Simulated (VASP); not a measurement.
# TePt in VASP: a series of runs

Runs on TePt. Level: PBEsol. Tasks: single point.

Program: VASP 6.6.1. These are calculated values, not measurements. Logs are shortened: lines on timing, memory, paths and dates and some standing lists are left out, and cuts for length are marked.

## Step 1: The cell of the first run

The structure is trigonal, space group R3m (No. 160). The conventional cell has a = 3.974 Å, b = 3.974 Å, c = 20.768 Å, α = 90.00°, β = 90.00°, γ = 120.00°. Te (site symmetry 3m) has 6 Pt at 2.56 to 3.49 Å within 3.5 Å. Within 3.4 Å of Te (site symmetry 3m) lie 3 Pt at 2.60 Å. Within 3.4 Å of Pt (site symmetry 3m) lie 3 Te at 2.56 Å and 3 Pt at 2.74 Å. Pt (site symmetry 3m) has 6 Te at 2.60 to 3.49 Å and 3 Pt at 2.74 Å within 3.5 Å.

## Step 2: Single point, PBEsol

The input, INCAR:

```
SYSTEM = TePt
PREC = Accurate
ENCUT = 500
EDIFF = 1E-6
ISMEAR = -1
SIGMA = 0.05
LREAL = .False.
LASPH = .True.
NELM = 120
ALGO = Normal
ISIF = 2
LWAVE = .False.
LCHARG = .False.
GGA = PS
NBANDS = 24
GGA_COMPAT = .False.
```

The input, KPOINTS:

```
Automatic mesh
0
Gamma
  14 14 14
  0 0 0
```

The input, POSCAR:

```
TePt
1.0
    1.9869027448      1.1471388345      6.9227446657
   -1.9869027448      1.1471388345      6.9227446657
    0.0000000000     -2.2942776691      6.9227446657
Te Pt
2 2
Direct
    0.9094449059      0.9094449059      0.9094449059
    0.0953701400      0.0953701400      0.0953701400
    0.6305913400      0.6305913400      0.6305913400
    0.3694086600      0.3694086600      0.3694086600
```

Potentials or basis: VASP PAW PBE potentials, release 64 (Te, Pt).

Run with:

```bash
$ cat potpaw_PBE.64/Te/POTCAR potpaw_PBE.64/Pt/POTCAR > POTCAR
$ mpirun -np 1 vasp_std > vasp.out
```

OUTCAR:

```text
SYSTEM = TePt
   PREC = Accurate
   ENCUT = 500
   EDIFF = 1E-6
   ISMEAR = -1
   LREAL = .False.
   LASPH = .True.
   NELM = 120
   ISIF = 2
   GGA = PS

 ion  position               nearest neighbor table
   1  0.909  0.909  0.909-   3 2.56   3 2.56   3 2.56   4 3.49   4 3.49   4 3.49
   2  0.095  0.095  0.095-   4 2.60   4 2.60   4 2.60   3 3.57   3 3.57   3 3.57
   3  0.631  0.631  0.631-   1 2.56   1 2.56   1 2.56   4 2.74   4 2.74   4 2.74   2 3.57   2 3.57
                             2 3.57
   4  0.369  0.369  0.369-   2 2.60   2 2.60   2 2.60   3 2.74   3 2.74   3 2.74   1 3.49   1 3.49
                             1 3.49

  LATTYP: Found a trigonal (rhomboedric) cell.
 ALAT       =     7.2930174639
 COS(alpha) =     0.8515539288

  Lattice vectors:

 A1 = (   1.9869027448,   1.1471388345,   6.9227446657)
 A2 = (  -1.9869027448,   1.1471388345,   6.9227446657)
 A3 = (   0.0000000000,  -2.2942776691,   6.9227446657)

Analysis of symmetry for initial positions (statically):
=====================================================================
 Subroutine PRICEL returns:
 Original cell was already a primitive cell.

 Routine SETGRP: Setting up the symmetry group for a
 trigonal (rhombohedral) supercell.

 Subroutine GETGRP returns: Found  6 space group operations
 (whereof  6 operations were pure point group operations)
 out of a pool of 12 trial point group operations.

The static configuration has the point symmetry C_3v.

Analysis of symmetry for dynamics (positions and initial velocities):
=====================================================================
 Subroutine PRICEL returns:
 Original cell was already a primitive cell.

 Routine SETGRP: Setting up the symmetry group for a
 trigonal (rhombohedral) supercell.

 Subroutine GETGRP returns: Found  6 space group operations
 (whereof  6 operations were pure point group operations)
 out of a pool of 12 trial point group operations.

The dynamic configuration has the point symmetry C_3v.

 Subroutine INISYM returns: Found  6 space group operations
 (whereof  6 operations are pure point group operations),
 and found     1 'primitive' translations

----------------------------------------------------------------------------------------

                                     Primitive cell

  volume of cell :      94.6721

  direct lattice vectors                    reciprocal lattice vectors
     1.986902745  1.147138834  6.922744666     0.251647949  0.145289011  0.048150459
    -1.986902745  1.147138834  6.922744666    -0.251647949  0.145289011  0.048150459
     0.000000000 -2.294277669  6.922744666     0.000000000 -0.290578022  0.048150459

  length of vectors
     7.293017464  7.293017464  7.293017464     0.294540411  0.294540411  0.294540411

  position of ions in fractional coordinates (direct lattice)
     0.909444906  0.909444906  0.909444906
     0.095370140  0.095370140  0.095370140
     0.630591340  0.630591340  0.630591340
     0.369408660  0.369408660  0.369408660

  ion indices of the primitive-cell ions
   primitive index   ion index
                 1           1
                 2           2
                 3           3
                 4           4

----------------------------------------------------------------------------------------

 KPOINTS: Automatic mesh

Automatic generation of k-mesh.
 Grid dimensions read from file:
 generate k-points for:   14   14   14

 Generating k-lattice:

  Cartesian coordinates                     Fractional coordinates (reciprocal lattice)
     0.017974853  0.010377786  0.003439319     0.071428571 -0.000000000 -0.000000000
    -0.017974853  0.010377786  0.003439319    -0.000000000  0.071428571 -0.000000000
     0.000000000 -0.020755573  0.003439319    -0.000000000 -0.000000000  0.071428571

  Length of vectors
     0.021038601  0.021038601  0.021038601

  Shift w.r.t. Gamma in fractional coordinates (k-lattice)
     0.000000000  0.000000000  0.000000000

 Subroutine IBZKPT returns following result:
 ===========================================

 Found    288 irreducible k-points:

 Following reciprocal coordinates:
            Coordinates               Weight
  0.000000  0.000000  0.000000      1.000000
  0.071429  0.000000  0.000000      6.000000
  0.142857  0.000000  0.000000      6.000000
  0.214286 -0.000000 -0.000000      6.000000
  0.285714  0.000000  0.000000      6.000000
  0.357143  0.000000  0.000000      6.000000
[... 16 lines left out ...]
  0.214286  0.142857  0.000000     12.000000
  0.285714  0.142857  0.000000     12.000000
 [... further k-points ...]
   k-points           NKPTS =    288   k-points in BZ     NKDIM =    288   number of bands    NBANDS=     24
   number of dos      NEDOS =    301   number of ions     NIONS =      4
   total plane-waves  NPLWV = 157464
   dimension x,y,z NGX =    54 NGY =   54 NGZ =   54
   dimension x,y,z NGXF=   108 NGYF=  108 NGZF=  108
   ions per type =               2   2
   NGX,Y,Z   is equivalent  to a cutoff of  12.31, 12.31, 12.31 a.u.
   NGXF,Y,Z  is equivalent  to a cutoff of  24.62, 24.62, 24.62 a.u.
 SYSTEM =  TePt
   PREC   = accura    normal or accurate (medium, high low for compatibility)
   ISTART =      0    job   : 0-new  1-cont  2-samecut
   ICHARG =      2    charge: 1-file 2-atom 10-const
   ISPIN  =      1    spin polarized calculation?
   LNONCOLLINEAR =      F non collinear calculations
   LSORBIT =      F    spin-orbit coupling
   LASPH  =      T    aspherical Exc in radial PAW
   ENCUT  =  500.0 eV  36.75 Ry    6.06 a.u.  13.30 13.30 13.30*2*pi/ulx,y,z
   NELM   =    120;   NELMIN=  2; NELMDL= -5     # of ELM steps
   EDIFF  = 0.1E-05   stopping-criterion for ELM
   LREAL  =      F    real-space projection
   EDIFFG = 0.1E-04   stopping-criterion for IOM
   NSW    =      0    number of steps for IOM
   IBRION =     -1    ionic relax: 0-MD 1-quasi-New 2-CG
   NFREE  =      0    steps in history (QN), initial steepest desc. (CG)
   ISIF   =      2    stress and relaxation
   ISYM   =      2    0-nonsym 1-usesym 2-fastsym
   POTIM  = 0.5000    time-step for ionic-motion
   TEBEG  =    0.0;   TEEND  =   0.0 temperature during run
   PSTRESS=    0.0 pullay stress
   NELECT =      32.0000    total number of electrons
   NUPDOWN=      -1.0000    fix difference up-down
   EMIN   =  10.00;   EMAX   =-10.00  energy-range for DOS
   EFERMI =   0.00;   METHOD = LEGACY
   ISMEAR =    -1;   SIGMA  =   0.05  broadening in eV -4-tet -1-fermi 0-gaus
   EFERMI_NEDOS =   21; number of points for ismear=-14 and -15
   IALGO  =     38    algorithm
   IMIX   =      4    mixing-type and parameters
     AMIX     =   0.40;   BMIX     =  1.00
     AMIX_MAG =   1.60;   BMIX_MAG =  1.00
  volume/ion in A,a.u.               =      23.67       159.72
  Fermi-wavevector in a.u.,A,eV,Ry     =   1.140383  2.155012 17.694018  1.300474
  Thomas-Fermi vector in A             =   2.277085
   LORBIT       =      0    0 simple, 1 ext, 2 COOP (PROOUT), +10 PAW based schemes
   GGA     = PS    functional components
   LHFCALC =     F    Hartree Fock is set to
   AEXX    =    0.0000 exact exchange contribution
   IVDW    =     0    specifies the selected vdW correction
   LEPSILON=     F    determine dielectric tensor
   LRPA    =     F    only Hartree local field effects (RPA)
 non-spin polarized calculation
  energy-cutoff  :      500.00
  volume of cell :       94.67
 maximum number of plane-waves:      2437
 NGX is ok and might be reduce to    54
   NGX = 27   NGY = 27   NGZ = 27

 number of electron      32.0000001 magnetization

 Free energy of the ion-electron system (eV)
  ---------------------------------------------------
  ext. energy  EPLUGINS =         0.00000000
  ---------------------------------------------------
  free energy    TOTEN  =       -22.28789621 eV

  energy without entropy =      -22.27391421  energy(sigma->0) =      -22.28090521

 E-fermi :   7.7262     XC(G=0): -10.7563

 val. band max:        7.7250193582   @ k =   0.2857   0.2857   0.0000
 cond. band min:       7.7295417179   @ k =   0.3571   0.0714   0.0714
 fundamental gap:      0.0045223597
 Fermi energy:         7.7262182384

 k-point     1 :       0.0000    0.0000    0.0000
  band No.  band energies     occupation
      1      -5.4839      2.00000
      2      -4.2174      2.00000
      3       1.1891      2.00000
      4       2.1496      2.00000
      5       2.1496      2.00000
      6       2.8147      2.00000
[... 16 lines left out ...]
     23      14.0628      0.00000
     24      15.5334      0.00000

 k-point     2 :       0.0714    0.0000    0.0000
  band No.  band energies     occupation
      1      -5.4318      2.00000
      2      -4.1954      2.00000
      3       1.2359      2.00000
      4       2.1618      2.00000
      5       2.1703      2.00000
      6       2.7448      2.00000
[... 16 lines left out ...]
     23      14.1976      0.00000
     24      15.0657      0.00000

 k-point     3 :       0.1429    0.0000    0.0000
  band No.  band energies     occupation
      1      -5.2809      2.00000
      2      -4.1305      2.00000
      3       1.3565      2.00000
      4       2.1723      2.00000
      5       2.2041      2.00000
      6       2.6122      2.00000
[... 16 lines left out ...]
     23      14.5533      0.00000
     24      14.7358      0.00000

 k-point     4 :       0.2143   -0.0000   -0.0000
  band No.  band energies     occupation
      1      -5.0489      2.00000
      2      -4.0279      2.00000
      3       1.4783      2.00000
      4       1.9650      2.00000
      5       2.2834      2.00000
      6       2.6935      2.00000
[... 16 lines left out ...]
     23      15.0096      0.00000
     24      15.2000      0.00000

 k-point     5 :       0.2857    0.0000    0.0000
  band No.  band energies     occupation
      1      -4.7667      2.00000
      2      -3.9019      2.00000
      3       1.4241      2.00000
      4       1.7575      2.00000
      5       2.3975      2.00000
      6       2.9974      2.00000
[... 16 lines left out ...]
     23      15.4306      0.00000
     24      15.7782      0.00000

 k-point     6 :       0.3571    0.0000    0.0000
  band No.  band energies     occupation
      1      -4.4802      2.00000
      2      -3.7820      2.00000
      3       1.2106      2.00000
      4       1.6783      2.00000
      5       2.5322      2.00000
      6       3.3996      2.00000
[... 16 lines left out ...]
     23      15.7417      0.00000
     24      16.0801      0.00000
[... 379 lines left out ...]
 k-point    21 :      -0.0714    0.0714    0.0000
  band No.  band energies     occupation
      1      -5.3335      2.00000
      2      -4.1461      2.00000
      3       1.3128      2.00000
      4       2.1510      2.00000
      5       2.2264      2.00000
      6       2.6370      2.00000
[... 16 lines left out ...]
     23      14.1842      0.00000
     24      14.7086      0.00000

 k-point    22 :       0.1429    0.1429    0.0000
  band No.  band energies     occupation
      1      -5.2656      2.00000
      2      -4.1581      2.00000
      3       1.4187      2.00000
      4       2.1617      2.00000
      5       2.2170      2.00000
      6       2.6052      2.00000
[... 16 lines left out ...]
     23      14.7063      0.00000
     24      14.7828      0.00000

 k-point    23 :       0.2143    0.1429    0.0000
  band No.  band energies     occupation
      1      -5.1159      2.00000
      2      -4.1070      2.00000
      3       1.5416      2.00000
      4       2.0324      2.00000
      5       2.3254      2.00000
      6       2.5645      2.00000
[... 16 lines left out ...]
     23      14.3665      0.00000
     24      14.6024      0.00000

 k-point    24 :       0.2857    0.1429    0.0000
  band No.  band energies     occupation
      1      -4.8932      2.00000
      2      -4.0143      2.00000
      3       1.6111      2.00000
      4       1.8455      2.00000
      5       2.4697      2.00000
      6       2.6550      2.00000
[... 16 lines left out ...]
     23      14.4558      0.00000
     24      14.7266      0.00000

 [... further k-points ...]

------------------------ aborting loop because EDIFF is reached ----------------------------------------

  FORCE on cell =-STRESS in cart. coord.  units (eV):
  Direction    XX          YY          ZZ          XY          YZ          ZX
  --------------------------------------------------------------------------------------
  -------------------------------------------------------------------------------------
  Total       -0.1133452     -0.1133452     -0.5728458      0.0000000      0.0000000     -0.0000000
  in kB       -1.9181897     -1.9181897     -9.6945165      0.0000000      0.0000000     -0.0000000
  external PRESSURE =      -4.5102986 kB  Pullay stress =       0.0000000 kB

 VOLUME and BASIS-vectors are now :
 -----------------------------------------------------------------------------
  energy-cutoff  :      500.00
  volume of cell :       94.67
      direct lattice vectors                 reciprocal lattice vectors
     1.986902745  1.147138834  6.922744666     0.251647949  0.145289011  0.048150459
    -1.986902745  1.147138834  6.922744666    -0.251647949  0.145289011  0.048150459
     0.000000000 -2.294277669  6.922744666     0.000000000 -0.290578022  0.048150459

 POSITION                                       TOTAL-FORCE (eV/Angst)
 -----------------------------------------------------------------------------------
      0.00000     -0.00000     18.88756         0.000000      0.000000     -0.753437
      0.00000     -0.00000      1.98067         0.000000     -0.000000      0.117666
      0.00000     -0.00000     13.09627         0.000000     -0.000000      0.737020
      0.00000     -0.00000      7.67197         0.000000      0.000000     -0.101249
 -----------------------------------------------------------------------------------
    total drift:                                0.000000     -0.000000     -0.000068

  FREE ENERGIE OF THE ION-ELECTRON SYSTEM (eV)
  ---------------------------------------------------
  free  energy   TOTEN  =       -22.2878962107 eV

  energy  without entropy=      -22.2739142118  energy(sigma->0) =      -22.28090521
```

It took 36 min on 1 thread of Oxide Virtual Turin-like, shared host; peak memory 0.76 GiB.

Results:

- Free energy: -22.2879 eV
- Pressure: -0.5 GPa
- Largest force: 0.753 eV/Å
- Band gap on the k mesh: zero (bands 16 and 17 overlap by 2.39 eV)

Forces on the atoms (eV/Å):
```
Te   0.000  0.000 -0.753
Te   0.000  0.000  0.118
Pt   0.000  0.000  0.737
Pt   0.000  0.000 -0.101
```

Caveat: the PAW data sets were made with another functional, which shifts forces and pressure a little; spin-orbit coupling is left out, which moves the levels of the heavy elements.

## Step 3: Single point, PBEsol

This run uses another cell than the first one, of 24.38 Å³/atom.

The input, INCAR:

```
SYSTEM = TePt
  PREC = Accurate
  ENCUT = 500
  EDIFF = 1E-6
  ISMEAR = -1
  SIGMA = 0.05
  LREAL = .False.
  LASPH = .True.
  NELM = 120
  ALGO = Normal
  ISIF = 2
  LWAVE = .False.
  LCHARG = .False.
  GGA = PS
  NBANDS = 24
  GGA_COMPAT = .False.
```

KPOINTS is that of step 2.

The input, POSCAR:

```
TePt
1.0
    2.0065763287      1.1584973834      6.9912911500
   -2.0065763287      1.1584973834      6.9912911500
    0.0000000000     -2.3169947670      6.9912911500
Te Pt
2 2
Direct
    0.9046298600      0.9046298600      0.9046298600
    0.0953701400      0.0953701400      0.0953701400
    0.6305913400      0.6305913400      0.6305913400
    0.3694086600      0.3694086600      0.3694086600
```

Potentials or basis: VASP PAW PBE potentials, release 64 (Te, Pt).

Run with:

```bash
$ cat potpaw_PBE.64/Te/POTCAR potpaw_PBE.64/Pt/POTCAR > POTCAR
$ mpirun -np 1 vasp_std > vasp.out
```

Run time: 31 min. Hardware: 1 thread of Oxide Virtual Turin-like, shared host; peak memory 0.77 GiB.

It converged, with:

| Property | Result |
| --- | --- |
| Free energy | -22.2467 eV |
| Pressure | -5.8 GPa |
| Largest force | 0.386 eV/Å |
| Band gap on the k mesh | zero (bands 16 and 17 overlap by 2.43 eV) |

Forces on the atoms (eV/Å):
```
Te   0.000  0.000  0.386
Te   0.000  0.000 -0.386
Pt   0.000  0.000  0.141
Pt   0.000  0.000 -0.141
```

Stress tensor (GPa, compression positive):
```
-6.02  0.00  0.00
 0.00 -6.02  0.00
 0.00  0.00 -5.46
```

Levels at points of the mesh, in eV from the Fermi level:
| k point | band 14 | band 15 | band 16 | band 17 | band 18 | band 19 |
| --- | --- | --- | --- | --- | --- | --- |
| (0.00, 0.00, 0.00) | 0.57 | 0.80 | 0.80 | 1.06 | 2.64 | 2.64 |
| (0.50, 0.00, 0.00) | -1.84 | -1.75 | -1.00 | 0.26 | 1.44 | 1.87 |
| (0.50, 0.50, 0.00) | -1.74 | -1.47 | -1.19 | -1.17 | 2.27 | 3.41 |
| (0.50, 0.50, 0.50) | -1.53 | 1.18 | 1.18 | 2.04 | 2.04 | 3.19 |

Caveat: the cell stands under tension; the PAW data sets were made with another functional, which shifts forces and pressure a little; spin-orbit coupling is left out, which moves the levels of the heavy elements.
